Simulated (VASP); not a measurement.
BeSeO, 6 atoms in the cell. The structure is tetragonal, space group P4/nmm (No. 129). Conventional cell: a = 3.470 Å, b = 3.470 Å, c = 6.205 Å, α = 90.00°, β = 90.00°, γ = 90.00°. Within 2.8 Å of Be (site symmetry 4mm) lie 4 O at 2.09 Å and 5 Se at 2.69 to 2.76 Å. Within 3.6 Å of Se (site symmetry 4mm) lie 6 Be at 2.69 to 3.45 Å and 4 O at 2.86 Å and 8 Se at 2.96 to 3.47 Å. O (site symmetry -4m2) has 4 Be at 2.09 Å and 4 O at 2.45 Å and 4 Se at 2.86 Å within 2.9 Å. 

| Item | Value |
| --- | --- |
| Program | VASP 6.6.1 |
| Task | single point |
| Functional | PBE |
| Potentials or basis | VASP PAW PBE potentials, release 64 (Be, Se, O) |
| Cutoff | 600 eV |
| k mesh | 10 × 10 × 6 |
| Occupations | fermi-dirac, width 0.1 eV |
| Spin | no spin polarisation |
| Dipole correction | no |
| Further INCAR settings | ALGO = Normal; EDIFF = 1e-06; NBANDS = 23 |

Potentials or basis: VASP PAW PBE potentials, release 64 (Be, Se, O).

The run is started by

```console
$ cat potpaw_PBE.64/Be/POTCAR potpaw_PBE.64/Se/POTCAR potpaw_PBE.64/O/POTCAR > POTCAR
$ mpirun -np 1 vasp_std > vasp.out
```

Hardware: 1 thread of Intel Xeon 8481C, with other jobs on the host.

How long does it take, and how much memory?

Wall time 3 min on 1 thread of Intel Xeon 8481C, on a shared host, peak memory 0.3 GiB. Counts: scf iterations 16, k points 84.
